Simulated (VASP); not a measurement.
# InSb in VASP: a series of runs

Runs on InSb. Level: PBE+D3(BJ). Tasks: single point.

All numbers are computed with VASP 6.6.1; they aren't measurements. Logs are shortened: lines on timing, memory, paths and dates and some standing lists are left out, and cuts for length are marked.

**1. The cell of the first run**

The cell holds a slab with vacuum, 4 atoms: a = 4.645 Å, b = 4.645 Å, c = 19.049 Å, α = 90.00°, β = 90.00°, γ = 120.00°.

**2. Single point, PBE+D3(BJ) (layers slid over each other)**

Input file INCAR:

```
PREC = Accurate
ENCUT = 400
EDIFF = 1E-6
ISMEAR = 0
SIGMA = 0.05
LREAL = F
LASPH = T
NELM = 120
ALGO = Normal
ISIF = 2
LWAVE = F
LCHARG = F
LDIPOL = T
IDIPOL = 3
DIPOL = 0.5 0.5 0.376
GGA = PE
IVDW = 12
NBANDS = 26
GGA_COMPAT = F
NELMDL = -8
```

Input file KPOINTS:

```
regular mesh
0
Gamma
  6 6 1
```

Input file POSCAR:

```
InSb
1.0
    4.6453219063      0.0000000000      0.0000000000
   -2.3226609532      4.0229667796      0.0000000000
    0.0000000000      0.0000000000     19.0491162848
In Sb
2 2
Direct
    0.3333333333      0.6666666667      0.2768925374
    0.6666666667      0.3333333333      0.5154630870
    0.6666666667      0.3333333333      0.2362314310
    1.0000000000      0.0000000000      0.4748019807
```

Potentials or basis: VASP PAW PBE potentials, release 64 (In_d, Sb).

The run is started by

```
$ cat potpaw_PBE.64/In_d/POTCAR potpaw_PBE.64/Sb/POTCAR > POTCAR
$ mpirun -np 1 vasp_std > vasp.out
```

OUTCAR:

```text
PREC = Accurate
   ENCUT = 400
   EDIFF = 1E-6
   ISMEAR = 0
   LREAL = F
   LASPH = T
   NELM = 120
   ISIF = 2
   GGA = PE
   IVDW = 12
   NELMDL = -8
 IVDW          = 12

 ion  position               nearest neighbor table
   1  0.333  0.667  0.277-   3 2.79   3 2.79   3 2.79
   2  0.667  0.333  0.515-   4 2.79   4 2.79   4 2.79
   3  0.667  0.333  0.236-   1 2.79   1 2.79   1 2.79
   4  0.000  0.000  0.475-   2 2.79   2 2.79   2 2.79

  LATTYP: Found a hexagonal cell.
 ALAT       =     4.6453219063
 C/A-ratio  =     4.1007096320

  Lattice vectors:

 A1 = (   4.6453219063,   0.0000000000,   0.0000000000)
 A2 = (  -2.3226609532,   4.0229667796,   0.0000000000)
 A3 = (   0.0000000000,   0.0000000000,  19.0491162848)

Analysis of symmetry for initial positions (statically):
=====================================================================
 Subroutine PRICEL returns:
 Original cell was already a primitive cell.

 Routine SETGRP: Setting up the symmetry group for a
 hexagonal supercell.

 Subroutine GETGRP returns: Found  6 space group operations
 (whereof  6 operations were pure point group operations)
 out of a pool of 24 trial point group operations.

The static configuration has the point symmetry C_3v.

Analysis of symmetry for dynamics (positions and initial velocities):
=====================================================================
 Subroutine PRICEL returns:
 Original cell was already a primitive cell.

 Routine SETGRP: Setting up the symmetry group for a
 hexagonal supercell.

 Subroutine GETGRP returns: Found  6 space group operations
 (whereof  6 operations were pure point group operations)
 out of a pool of 24 trial point group operations.

The dynamic configuration has the point symmetry C_3v.

 Subroutine INISYM returns: Found  6 space group operations
 (whereof  6 operations are pure point group operations),
 and found     1 'primitive' translations

----------------------------------------------------------------------------------------

                                     Primitive cell

  volume of cell :     355.9894

  direct lattice vectors                    reciprocal lattice vectors
     4.645321906  0.000000000  0.000000000     0.215270334  0.124286385  0.000000000
    -2.322660953  4.022966780  0.000000000     0.000000000  0.248572771  0.000000000
     0.000000000  0.000000000 19.049116285     0.000000000  0.000000000  0.052495874

  length of vectors
     4.645321906  4.645321906 19.049116285     0.248572771  0.248572771  0.052495874

  position of ions in fractional coordinates (direct lattice)
     0.333333333  0.666666667  0.276892537
     0.666666667  0.333333333  0.515463087
     0.666666667  0.333333333  0.236231431
     0.000000000  0.000000000  0.474801981

  ion indices of the primitive-cell ions
   primitive index   ion index
                 1           1
                 2           2
                 3           3
                 4           4

----------------------------------------------------------------------------------------

 KPOINTS: regular mesh

Automatic generation of k-mesh.
 Grid dimensions read from file:
 generate k-points for:    6    6    1

 Generating k-lattice:

  Cartesian coordinates                     Fractional coordinates (reciprocal lattice)
     0.035878389  0.020714398  0.000000000     0.166666667  0.000000000  0.000000000
     0.000000000  0.041428795  0.000000000     0.000000000  0.166666667  0.000000000
     0.000000000  0.000000000  0.052495874     0.000000000  0.000000000  1.000000000

  Length of vectors
     0.041428795  0.041428795  0.052495874

  Shift w.r.t. Gamma in fractional coordinates (k-lattice)
     0.000000000  0.000000000  0.000000000

 Subroutine IBZKPT returns following result:
 ===========================================

 Found      7 irreducible k-points:

 Following reciprocal coordinates:
            Coordinates               Weight
  0.000000  0.000000  0.000000      1.000000
  0.166667  0.000000  0.000000      6.000000
  0.333333 -0.000000  0.000000      6.000000
  0.500000  0.000000  0.000000      3.000000
  0.166667  0.166667  0.000000      6.000000
  0.333333  0.166667  0.000000     12.000000
  0.333333  0.333333  0.000000      2.000000
   k-points           NKPTS =      7   k-points in BZ     NKDIM =      7   number of bands    NBANDS=     26
   number of dos      NEDOS =    301   number of ions     NIONS =      4
   total plane-waves  NPLWV = 113400
   dimension x,y,z NGX =    30 NGY =   30 NGZ =  126
   dimension x,y,z NGXF=    60 NGYF=   60 NGZF=  252
   ions per type =               2   2
   NGX,Y,Z   is equivalent  to a cutoff of  10.74, 10.74, 11.00 a.u.
   NGXF,Y,Z  is equivalent  to a cutoff of  21.47, 21.47, 21.99 a.u.
 SYSTEM =  unknown system
   PREC   = accura    normal or accurate (medium, high low for compatibility)
   ISTART =      0    job   : 0-new  1-cont  2-samecut
   ICHARG =      2    charge: 1-file 2-atom 10-const
   ISPIN  =      1    spin polarized calculation?
   LNONCOLLINEAR =      F non collinear calculations
   LSORBIT =      F    spin-orbit coupling
   LASPH  =      T    aspherical Exc in radial PAW
   ENCUT  =  400.0 eV  29.40 Ry    5.42 a.u.   7.58  7.58 31.06*2*pi/ulx,y,z
   NELM   =    120;   NELMIN=  2; NELMDL= -8     # of ELM steps
   EDIFF  = 0.1E-05   stopping-criterion for ELM
   LREAL  =      F    real-space projection
   EDIFFG = 0.1E-04   stopping-criterion for IOM
   NSW    =      0    number of steps for IOM
   IBRION =     -1    ionic relax: 0-MD 1-quasi-New 2-CG
   NFREE  =      0    steps in history (QN), initial steepest desc. (CG)
   ISIF   =      2    stress and relaxation
   ISYM   =      2    0-nonsym 1-usesym 2-fastsym
   POTIM  = 0.5000    time-step for ionic-motion
   TEBEG  =    0.0;   TEEND  =   0.0 temperature during run
   PSTRESS=    0.0 pullay stress
   NELECT =      36.0000    total number of electrons
   NUPDOWN=      -1.0000    fix difference up-down
   EMIN   =  10.00;   EMAX   =-10.00  energy-range for DOS
   EFERMI =   0.00;   METHOD = LEGACY
   ISMEAR =     0;   SIGMA  =   0.05  broadening in eV -4-tet -1-fermi 0-gaus
   EFERMI_NEDOS =   21; number of points for ismear=-14 and -15
   IALGO  =     38    algorithm
   IMIX   =      4    mixing-type and parameters
     AMIX     =   0.40;   BMIX     =  1.00
     AMIX_MAG =   1.60;   BMIX_MAG =  1.00
  volume/ion in A,a.u.               =      89.00       600.58
  Fermi-wavevector in a.u.,A,eV,Ry     =   0.762717  1.441326  7.915011  0.581737
  Thomas-Fermi vector in A             =   1.862240
   LORBIT       =      0    0 simple, 1 ext, 2 COOP (PROOUT), +10 PAW based schemes
   GGA     = PE    functional components
   LHFCALC =     F    Hartree Fock is set to
   AEXX    =    0.0000 exact exchange contribution
   IVDW    =    12    specifies the selected vdW correction
   LEPSILON=     F    determine dielectric tensor
   LRPA    =     F    only Hartree local field effects (RPA)
 non-spin polarized calculation
 Gauss-broadening in eV      SIGMA  =   0.05
  energy-cutoff  :      400.00
  volume of cell :      355.99
 maximum number of plane-waves:      6493
   NGX = 15   NGY = 15   NGZ = 63

 number of electron      36.0000025 magnetization

 dipolmoment           0.000000      0.000000     -0.119408 electrons x Angstroem

 Free energy of the ion-electron system (eV)
  ---------------------------------------------------
  ext. energy  EPLUGINS =         0.00000000
  ---------------------------------------------------
  free energy    TOTEN  =       -12.41152784 eV

  energy without entropy =      -12.41152762  energy(sigma->0) =      -12.41152773

 E-fermi :  -0.8047     XC(G=0):  -4.1624

 val. band max:       -0.9592991375   @ k =   0.0000   0.0000   0.0000
 cond. band min:      -0.6555981802   @ k =   0.0000   0.0000   0.0000
 fundamental gap:      0.3037009573
 Fermi energy:        -0.8047305815

 k-point     1 :       0.0000    0.0000    0.0000
  band No.  band energies     occupation
      1     -15.6616      2.00000
      2     -15.5982      2.00000
      3     -15.5982      2.00000
      4     -15.5230      2.00000
      5     -15.5230      2.00000
      6     -15.1818      2.00000
[... 18 lines left out ...]
     25       3.1912      0.00000
     26       3.1912      0.00000

 k-point     2 :       0.1667    0.0000    0.0000
  band No.  band energies     occupation
      1     -15.6569      2.00000
      2     -15.6041      2.00000
      3     -15.5973      2.00000
      4     -15.5257      2.00000
      5     -15.5172      2.00000
      6     -15.1772      2.00000
[... 18 lines left out ...]
     25       3.3533      0.00000
     26       3.4847      0.00000

 k-point     3 :       0.3333   -0.0000    0.0000
  band No.  band energies     occupation
      1     -15.6498      2.00000
      2     -15.6138      2.00000
      3     -15.5963      2.00000
      4     -15.5310      2.00000
      5     -15.5046      2.00000
      6     -15.1702      2.00000
[... 18 lines left out ...]
     25       4.4845      0.00000
     26       4.5356      0.00000

 k-point     4 :       0.5000    0.0000    0.0000
  band No.  band energies     occupation
      1     -15.6484      2.00000
      2     -15.6166      2.00000
      3     -15.5960      2.00000
      4     -15.5336      2.00000
      5     -15.4980      2.00000
      6     -15.1689      2.00000
[... 18 lines left out ...]
     25       4.6790      0.00000
     26       5.0639      0.00000

 k-point     5 :       0.1667    0.1667    0.0000
  band No.  band energies     occupation
      1     -15.6503      2.00000
      2     -15.6118      2.00000
      3     -15.5970      2.00000
      4     -15.5290      2.00000
      5     -15.5088      2.00000
      6     -15.1707      2.00000
[... 18 lines left out ...]
     25       3.6427      0.00000
     26       4.3228      0.00000

 k-point     6 :       0.3333    0.1667    0.0000
  band No.  band energies     occupation
      1     -15.6448      2.00000
      2     -15.6178      2.00000
      3     -15.5975      2.00000
      4     -15.5319      2.00000
      5     -15.5007      2.00000
      6     -15.1653      2.00000
[... 18 lines left out ...]
     25       4.4018      0.00000
     26       4.8166      0.00000

 k-point     7 :       0.3333    0.3333    0.0000
  band No.  band energies     occupation
      1     -15.6395      2.00000
      2     -15.6211      2.00000
      3     -15.5990      2.00000
      4     -15.5314      2.00000
      5     -15.5005      2.00000
      6     -15.1601      2.00000
[... 18 lines left out ...]
     25       4.5705      0.00000
     26       4.6200      0.00000

------------------------ aborting loop because EDIFF is reached ----------------------------------------

 vacuum level on the upper side and lower side of the slab       (xc-potential included)        -0.570         0.549

 Edisp (eV)   -0.78618

 E8    (eV) :    -0.3900

  FORCE on cell =-STRESS in cart. coord.  units (eV):
  Direction    XX          YY          ZZ          XY          YZ          ZX
  --------------------------------------------------------------------------------------
  -------------------------------------------------------------------------------------
  Total      -0.18311    -0.18311    -0.70305     0.00000    -0.00000    -0.00000
  in kB      -0.82409    -0.82409    -3.16419     0.00000    -0.00000    -0.00000
  external pressure =       -1.60 kB  Pullay stress =        0.00 kB

 VOLUME and BASIS-vectors are now :
 -----------------------------------------------------------------------------
  energy-cutoff  :      400.00
  volume of cell :      355.99
      direct lattice vectors                 reciprocal lattice vectors
     4.645321906  0.000000000  0.000000000     0.215270334  0.124286385  0.000000000
    -2.322660953  4.022966780  0.000000000     0.000000000  0.248572771  0.000000000
     0.000000000  0.000000000 19.049116285     0.000000000  0.000000000  0.052495874

 POSITION                                       TOTAL-FORCE (eV/Angst)
 -----------------------------------------------------------------------------------
     -0.00000      2.68198      5.27456        -0.000000     -0.000000      0.146889
      2.32266      1.34099      9.81912         0.000000      0.000000     -0.012037
      2.32266      1.34099      4.50000         0.000000     -0.000000      0.019784
      0.00000      0.00000      9.04456         0.000000     -0.000000     -0.154635
 -----------------------------------------------------------------------------------
    total drift:                                0.000001     -0.000000      0.002051

  FREE ENERGIE OF THE ION-ELECTRON SYSTEM (eV)
  ---------------------------------------------------
  free  energy   TOTEN  =       -13.1977054538 eV

  energy  without entropy=      -13.1977052356  energy(sigma->0) =      -13.19770534

 vacuum level on the upper side and lower side of the slab         2.980         4.140
```

Run time: 3.4 min. Hardware: 1 thread of Intel Xeon 8259CL, shared host; peak memory 0.34 GiB.

What came out:

* Free energy: -13.1977 eV
* Largest force: 0.155 eV/Å
* Band gap on the k mesh: 0.30 eV
* Dispersion energy per atom: -0.197 eV

Forces in eV/Å, atoms in the order of the input:
```
In   0.000  0.000  0.147
In   0.000  0.000 -0.012
Sb   0.000  0.000  0.020
Sb   0.000  0.000 -0.155
```

Caveat: the cell differs from its parent crystal (layers slid over each other); spin-orbit coupling is left out, which moves the levels of the heavy elements.

**3. Single point, PBE+D3(BJ) (layers slid over each other)**

Input file INCAR:

```
SYSTEM = InSb
  PREC = Accurate
  ENCUT = 400
  EDIFF = 1E-6
  ISMEAR = 0
  SIGMA = 0.05
  LREAL = .False.
  LASPH = .True.
  NELM = 120
  ALGO = Normal
  ISIF = 2
  LWAVE = .False.
  LCHARG = .True.
  LDIPOL = .True.
  IDIPOL = 3
  DIPOL = 0.5 0.5 0.390
  GGA = PE
  IVDW = 12
  LELF = .True.
  LVHAR = .True.
  LVACPOTAV = .True.
  NBANDS = 26
  GGA_COMPAT = .False.
  NELMDL = -8
```

Input file KPOINTS:

```
Automatic mesh
0
Gamma
  6 6 1
  0 0 0
```

Input file POSCAR:

```
InSb
1.0
    4.6453219063      0.0000000000      0.0000000000
   -2.3226609532      4.0229667796      0.0000000000
    0.0000000000      0.0000000000     19.0491162848
In Sb
2 2
Direct
    0.3333333333      0.6666666667      0.2768925374
    0.6666666667      0.3333333333      0.5432859000
    0.6666666667      0.3333333333      0.2362314310
    1.0000000000      0.0000000000      0.5026247937
```

Potentials or basis: VASP PAW PBE potentials, release 64 (In_d, Sb).

The run is started by

```
$ cat potpaw_PBE.64/In_d/POTCAR potpaw_PBE.64/Sb/POTCAR > POTCAR
$ mpirun -np 1 vasp_std > vasp.out
```

OUTCAR:

```text
SYSTEM = InSb
   PREC = Accurate
   ENCUT = 400
   EDIFF = 1E-6
   ISMEAR = 0
   LREAL = .False.
   LASPH = .True.
   NELM = 120
   ISIF = 2
   GGA = PE
   IVDW = 12
   NELMDL = -8
 IVDW          = 12

 ion  position               nearest neighbor table
   1  0.333  0.667  0.277-   3 2.79   3 2.79   3 2.79
   2  0.667  0.333  0.543-   4 2.79   4 2.79   4 2.79
   3  0.667  0.333  0.236-   1 2.79   1 2.79   1 2.79
   4  0.000  0.000  0.503-   2 2.79   2 2.79   2 2.79

[... 389 lines left out ...]
  Direction    XX          YY          ZZ          XY          YZ          ZX
  --------------------------------------------------------------------------------------
  -------------------------------------------------------------------------------------
  Total      -0.16087    -0.16087    -0.66489     0.00000     0.00000     0.00000
  in kB      -0.72400    -0.72400    -2.99244     0.00000     0.00000     0.00000
  external pressure =       -1.48 kB  Pullay stress =        0.00 kB

 VOLUME and BASIS-vectors are now :
 -----------------------------------------------------------------------------
  energy-cutoff  :      400.00
  volume of cell :      355.99
      direct lattice vectors                 reciprocal lattice vectors
     4.645321906  0.000000000  0.000000000     0.215270334  0.124286385  0.000000000
    -2.322660953  4.022966780  0.000000000     0.000000000  0.248572771  0.000000000
     0.000000000  0.000000000 19.049116285     0.000000000  0.000000000  0.052495874

 POSITION                                       TOTAL-FORCE (eV/Angst)
 -----------------------------------------------------------------------------------
     -0.00000      2.68198      5.27456         0.000000     -0.000000      0.111654
      2.32266      1.34099     10.34912        -0.000000      0.000000     -0.017717
      2.32266      1.34099      4.50000        -0.000000      0.000000      0.023625
      0.00000      0.00000      9.57456         0.000000     -0.000000     -0.117562
 -----------------------------------------------------------------------------------
    total drift:                                0.000001     -0.000000      0.001588

  FREE ENERGIE OF THE ION-ELECTRON SYSTEM (eV)
  ---------------------------------------------------
  free  energy   TOTEN  =       -13.1166002218 eV

  energy  without entropy=      -13.1165364604  energy(sigma->0) =      -13.11656834

 vacuum level on the upper side and lower side of the slab         2.954         4.205
```

Wall time 3.3 min (1 thread of Intel Xeon 8259CL, shared host); peak memory 0.34 GiB.

Results:

| Property | Result |
| --- | --- |
| Free energy | -13.1166 eV |
| Largest force | 0.118 eV/Å |
| Band gap on the k mesh | 0.19 eV |
| Dispersion energy per atom | -0.181 eV |

Forces in eV/Å, atoms in the order of the input:
```
In   0.000  0.000  0.112
In   0.000  0.000 -0.018
Sb   0.000  0.000  0.024
Sb   0.000  0.000 -0.118
```

Levels at points of the mesh, in eV from the valence-band top:
```csv
k point,band 15,band 16,band 17,band 18,band 19,band 20,band 21,band 22
"(0.00, 0.00, 0.00)",-0.57,-0.57,0.00,0.00,0.19,0.74,2.21,3.40
"(0.50, 0.00, 0.00)",-1.73,-1.16,-1.13,-0.52,0.61,1.35,1.78,2.40
```

Caveat: the cell differs from its parent crystal (layers slid over each other); spin-orbit coupling is left out, which moves the levels of the heavy elements.

**4. Single point, PBE+D3(BJ) (layers slid over each other)**

Input file INCAR:

```
SYSTEM = InSb
ALGO = Normal
DIPOL = 0.5 0.5 0.416
EDIFF = 1E-6
ENCUT = 400
GGA = PE
GGA_COMPAT = .False.
IDIPOL = 3
ISIF = 2
ISMEAR = 0
IVDW = 12
LASPH = .True.
LCHARG = .False.
LDIPOL = .True.
LREAL = .False.
LWAVE = .False.
NBANDS = 26
NELM = 120
NELMDL = -8
PREC = Accurate
SIGMA = 0.05
```

Input file KPOINTS:

```
k-points
0
Gamma
  6 6 1
  0 0 0
```

Input file POSCAR:

```
InSb
1.0
    4.6453219063      0.0000000000      0.0000000000
   -2.3226609532      4.0229667796      0.0000000000
    0.0000000000      0.0000000000     19.0491162848
In Sb
2 2
Direct
    0.3333333333      0.6666666667      0.2768925374
    0.6666666667      0.3333333333      0.5957817736
    0.6666666667      0.3333333333      0.2362314310
    1.0000000000      0.0000000000      0.5551206672
```

The run is started by

```
$ cat potpaw_PBE.64/In_d/POTCAR potpaw_PBE.64/Sb/POTCAR > POTCAR
$ mpirun -np 1 vasp_std > vasp.out
```

Run time: 3.5 min. Hardware: 1 thread of Intel Xeon 8259CL, shared host; peak memory 0.34 GiB.

The run converged. Its results:

* Free energy: -13.0202 eV
* Largest force: 0.063 eV/Å
* Band gap on the k mesh: 0.13 eV
* Dispersion energy per atom: -0.162 eV

Forces in eV/Å, atoms in the order of the input:
```
In   0.000  0.000  0.063
In   0.000  0.000 -0.009
Sb   0.000  0.000  0.001
Sb   0.000  0.000 -0.056
```

Levels at points of the mesh, in eV from the valence-band top:
```csv
k point,band 14,band 15,band 16,band 17,band 18,band 19,band 20,band 21,band 22,band 23
"(0.00, 0.00, 0.00)",-2.30,-0.61,-0.61,0.00,0.00,0.13,0.74,2.16,3.09,3.51
"(0.50, 0.00, 0.00)",-4.98,-1.77,-1.16,-1.14,-0.53,0.65,1.30,1.72,2.34,4.54
```

Caveat: the cell differs from its parent crystal (layers slid over each other); spin-orbit coupling is left out, which moves the levels of the heavy elements.

**5. The runs side by side**

```csv
cell,gap on the mesh (eV),largest force (eV/Å)
"as given, atomic positions A",0.30,0.15
"as given, atomic positions B",0.19,0.12
"as given, atomic positions C",0.13,0.06
```

Alike in all rows: task single point; level PBE+D3(BJ); potentials or basis VASP PAW PBE potentials, release 64 (In_d, Sb); no spin polarisation; k mesh 6 × 6 × 1; cutoff (eV) 400; smearing gaussian 0.05 eV.

Caveats: spin-orbit coupling is left out, which moves the levels of the heavy elements.

Total energies depend on the potentials used, so only differences within one code and one set of settings carry meaning.
